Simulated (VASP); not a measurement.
# Si2Mo (I4/mmm) in VASP: single point with PBE

Aim: the single point of Si2Mo with PBE.

Program: VASP 6.6.1. These are calculated values, not measurements. Logs are shortened: lines on timing, memory, paths and dates and some standing lists are left out, and cuts for length are marked.

### 1 The cell of the first run

Symmetry: I4/mmm, No. 139, tetragonal system. Conventional cell: a = 3.190 Å, b = 3.190 Å, c = 7.810 Å, α = 90.00°, β = 90.00°, γ = 90.00°. Within 3.4 Å of Mo (site symmetry 4/mmm) lie 10 Si at 2.60 to 2.62 Å and 4 Mo at 3.19 Å. Si (site symmetry 4mm) has 9 Si at 2.58 to 3.19 Å and 5 Mo at 2.60 to 2.62 Å within 3.4 Å.

### 2 Single point, PBE

INCAR reads:

```
SYSTEM = Si2Mo
ALGO     = Normal         ! electronic algorithm
EDIFF    = 1E-6           ! SCF threshold, eV
ENCUT    = 500            ! plane-wave cutoff, eV
GGA      = PE             ! functional
GGA_COMPAT= .FALSE.      
ISIF     = 2              ! what is computed and relaxed
ISMEAR   = 0              ! smearing method
LASPH    = .TRUE.         ! aspherical terms in the spheres
LCHARG   = .FALSE.        ! write CHGCAR
LREAL    = .FALSE.        ! projectors in reciprocal space
LWAVE    = .FALSE.        ! write WAVECAR
NBANDS   = 18             ! bands
NELM     = 120            ! most SCF steps
PREC     = Accurate       ! precision mode
SIGMA    = 0.1            ! smearing width, eV
```

KPOINTS reads:

```
k-points
0
G
  18 18 18
  0 0 0
```

POSCAR reads:

```
Si2Mo
1.0
   -1.5950000000      1.5950000000      3.9050000000
    1.5950000000     -1.5950000000      3.9050000000
    1.5950000000      1.5950000000     -3.9050000000
Mo Si
1 2
Direct
    0.0000000000      0.0000000000      0.0000000000
    0.3350000000      0.3350000000      0.0000000000
    0.6650000000      0.6650000000      0.0000000000
```

Potentials or basis: VASP PAW PBE potentials, release 64 (Mo_sv, Si).

Command:

```sh
$ cat potpaw_PBE.64/Mo_sv/POTCAR potpaw_PBE.64/Si/POTCAR > POTCAR
$ mpirun -np 1 vasp_std > vasp.out
```

OUTCAR:

```text
SYSTEM = Si2Mo
   EDIFF = 1E-6
   ENCUT = 500
   GGA = PE
   ISIF = 2
   ISMEAR = 0
   LASPH = .TRUE.
   LREAL = .FALSE.
   NELM = 120
   PREC = Accurate

 ion  position               nearest neighbor table
   1  0.000  0.000  0.000-   3 2.60   2 2.60   3 2.60   2 2.60   3 2.60   2 2.60   2 2.60   3 2.60
                             2 2.62   3 2.62
   2  0.335  0.335  0.000-   3 2.58   1 2.60   1 2.60   1 2.60   1 2.60   1 2.62   3 2.62   3 2.62
                             3 2.62   3 2.62
   3  0.665  0.665  0.000-   2 2.58   1 2.60   1 2.60   1 2.60   1 2.60   1 2.62   2 2.62   2 2.62
                             2 2.62   2 2.62

  LATTYP: Found a body centered tetragonal cell.
 ALAT       =     3.1900000000
 C/A-ratio  =     2.4482758621

  Lattice vectors:

 A1 = (  -1.5950000000,   1.5950000000,   3.9050000000)
 A2 = (   1.5950000000,  -1.5950000000,   3.9050000000)
 A3 = (   1.5950000000,   1.5950000000,  -3.9050000000)

Analysis of symmetry for initial positions (statically):
=====================================================================
 Subroutine PRICEL returns:
 Original cell was already a primitive cell.

 Routine SETGRP: Setting up the symmetry group for a
 body centered tetragonal supercell.

 Subroutine GETGRP returns: Found 16 space group operations
 (whereof 16 operations were pure point group operations)
 out of a pool of 16 trial point group operations.

The static configuration has the point symmetry D_4h.

Analysis of symmetry for dynamics (positions and initial velocities):
=====================================================================
 Subroutine PRICEL returns:
 Original cell was already a primitive cell.

 Routine SETGRP: Setting up the symmetry group for a
 body centered tetragonal supercell.

 Subroutine GETGRP returns: Found 16 space group operations
 (whereof 16 operations were pure point group operations)
 out of a pool of 16 trial point group operations.

The dynamic configuration has the point symmetry D_4h.

 Subroutine INISYM returns: Found 16 space group operations
 (whereof 16 operations are pure point group operations),
 and found     1 'primitive' translations

----------------------------------------------------------------------------------------

                                     Primitive cell

  volume of cell :      39.7377

[... 83 lines left out ...]
   ICHARG =      2    charge: 1-file 2-atom 10-const
   ISPIN  =      1    spin polarized calculation?
   LNONCOLLINEAR =      F non collinear calculations
   LSORBIT =      F    spin-orbit coupling
   LASPH  =      T    aspherical Exc in radial PAW
   ENCUT  =  500.0 eV  36.75 Ry    6.06 a.u.   8.22  8.22  8.22*2*pi/ulx,y,z
   NELM   =    120;   NELMIN=  2; NELMDL= -5     # of ELM steps
   EDIFF  = 0.1E-05   stopping-criterion for ELM
   LREAL  =      F    real-space projection
   EDIFFG = 0.1E-04   stopping-criterion for IOM
   NSW    =      0    number of steps for IOM
   IBRION =     -1    ionic relax: 0-MD 1-quasi-New 2-CG
   NFREE  =      0    steps in history (QN), initial steepest desc. (CG)
   ISIF   =      2    stress and relaxation
   ISYM   =      2    0-nonsym 1-usesym 2-fastsym
   POTIM  = 0.5000    time-step for ionic-motion
   TEBEG  =    0.0;   TEEND  =   0.0 temperature during run
   PSTRESS=    0.0 pullay stress
   NELECT =      22.0000    total number of electrons
   NUPDOWN=      -1.0000    fix difference up-down
   EMIN   =  10.00;   EMAX   =-10.00  energy-range for DOS
   EFERMI =   0.00;   METHOD = LEGACY
   ISMEAR =     0;   SIGMA  =   0.10  broadening in eV -4-tet -1-fermi 0-gaus
   EFERMI_NEDOS =   21; number of points for ismear=-14 and -15
   IALGO  =     38    algorithm
   IMIX   =      4    mixing-type and parameters
     AMIX     =   0.40;   BMIX     =  1.00
     AMIX_MAG =   1.60;   BMIX_MAG =  1.00
  volume/ion in A,a.u.               =      13.25        89.39
  Fermi-wavevector in a.u.,A,eV,Ry     =   1.344255  2.540273 24.586012  1.807021
  Thomas-Fermi vector in A             =   2.472263
   LORBIT       =      0    0 simple, 1 ext, 2 COOP (PROOUT), +10 PAW based schemes
   GGA     = PE    functional components
   LHFCALC =     F    Hartree Fock is set to
   AEXX    =    0.0000 exact exchange contribution
   IVDW    =     0    specifies the selected vdW correction
   LEPSILON=     F    determine dielectric tensor
   LRPA    =     F    only Hartree local field effects (RPA)
 non-spin polarized calculation
 Gauss-broadening in eV      SIGMA  =   0.10
  energy-cutoff  :      500.00
  volume of cell :       39.74
 maximum number of plane-waves:      1034
 NGX is ok and might be reduce to    36

 number of electron      22.0000000 magnetization

 Free energy of the ion-electron system (eV)
  ---------------------------------------------------
  ext. energy  EPLUGINS =         0.00000000
  ---------------------------------------------------
  free energy    TOTEN  =       -23.24451756 eV

  energy without entropy =      -23.24336407  energy(sigma->0) =      -23.24394081

 E-fermi :  12.4436     XC(G=0): -12.4870

 val. band max:       12.4435266072   @ k =   0.0556   0.0556   0.0000
 cond. band min:      12.4544617328   @ k =  -0.1111  -0.1111   0.0556
 fundamental gap:      0.0109351256
 Fermi energy:        12.4435587490

 k-point     1 :       0.0000    0.0000    0.0000
  band No.  band energies     occupation
      1     -48.2583      2.00000
      2     -22.4173      2.00000
      3     -22.3370      2.00000
      4     -22.3370      2.00000
      5      -1.0710      2.00000
      6       5.9825      2.00000
[... 481 lines left out ...]
      5      -0.1957      2.00000
      6       6.0576      2.00000
[... 10 lines left out ...]
     17      18.7572      0.00000
     18      20.9267      0.00000

 [... further k-points ...]
[... 5 lines left out ...]
  --------------------------------------------------------------------------------------
  -------------------------------------------------------------------------------------
  Total        1.3465596      1.3465596      1.4797638      0.0000000      0.0000000      0.0000000
  in kB       54.2917388     54.2917388     59.6623800      0.0000000      0.0000000      0.0000000
  external PRESSURE =      56.0819525 kB  Pullay stress =       0.0000000 kB

 VOLUME and BASIS-vectors are now :
 -----------------------------------------------------------------------------
  energy-cutoff  :      500.00
  volume of cell :       39.74
      direct lattice vectors                 reciprocal lattice vectors
    -1.595000000  1.595000000  3.905000000     0.000000000  0.313479624  0.128040973
     1.595000000 -1.595000000  3.905000000     0.313479624  0.000000000  0.128040973
     1.595000000  1.595000000 -3.905000000     0.313479624  0.313479624  0.000000000

 POSITION                                       TOTAL-FORCE (eV/Angst)
 -----------------------------------------------------------------------------------
      0.00000      0.00000      0.00000         0.000000      0.000000     -0.000000
      0.00000      0.00000      2.61635        -0.000000     -0.000000     -0.048815
      0.00000      0.00000      5.19365         0.000000      0.000000      0.048815
 -----------------------------------------------------------------------------------
    total drift:                                0.000000     -0.000000     -0.000000

  FREE ENERGIE OF THE ION-ELECTRON SYSTEM (eV)
  ---------------------------------------------------
  free  energy   TOTEN  =       -23.2445175571 eV

  energy  without entropy=      -23.2433640714  energy(sigma->0) =      -23.24394081
```

OSZICAR:

```text
N       E                     dE             d eps       ncg     rms          rms(c)
DAV:   1     0.117957457309E+03    0.11796E+03   -0.11070E+04 17296   0.113E+03
DAV:   2    -0.211194255600E+02   -0.13908E+03   -0.13631E+03 20542   0.294E+02
DAV:   3    -0.241204650237E+02   -0.30010E+01   -0.29661E+01 21458   0.384E+01
DAV:   4    -0.241370126909E+02   -0.16548E-01   -0.16530E-01 20296   0.312E+00
DAV:   5    -0.241371235322E+02   -0.11084E-03   -0.11084E-03 20356   0.270E-01    0.221E+01
DAV:   6    -0.233957482064E+02    0.74138E+00   -0.55539E+00 18252   0.155E+01    0.492E+00
DAV:   7    -0.232789114475E+02    0.11684E+00   -0.82052E-01 17986   0.546E+00    0.460E+00
DAV:   8    -0.232452422248E+02    0.33669E-01   -0.96293E-02 18742   0.232E+00    0.448E-01
DAV:   9    -0.232445768377E+02    0.66539E-03   -0.18585E-03 20498   0.352E-01    0.246E-01
DAV:  10    -0.232445311539E+02    0.45684E-04   -0.48967E-04 19346   0.186E-01    0.525E-02
DAV:  11    -0.232445203000E+02    0.10854E-04   -0.15259E-04 18984   0.918E-02    0.381E-02
DAV:  12    -0.232445183872E+02    0.19128E-05   -0.24541E-05 18416   0.347E-02    0.985E-03
DAV:  13    -0.232445175571E+02    0.83002E-06   -0.18105E-06 11914   0.111E-02
   1 F= -.23244518E+02 E0= -.23243941E+02  d E =-.115349E-02
```

It took 6.7 min on 1 thread of Intel Xeon (Emerald Rapids), shared host; peak memory 0.44 GiB.

What came out:

* Free energy: -23.2445 eV
* Pressure: 5.6 GPa
* Largest force: 0.049 eV/Å
* Band gap on the k mesh: zero (bands 11 and 12 overlap by 0.96 eV)

Forces in eV/Å, atoms in the order of the input:
```
Mo   0.000  0.000  0.000
Si   0.000  0.000 -0.049
Si   0.000  0.000  0.049
```

Stress tensor (GPa, compression positive):
```
5.43 0.00 0.00
0.00 5.43 0.00
0.00 0.00 5.97
```

Caveat: the cell stands under pressure.
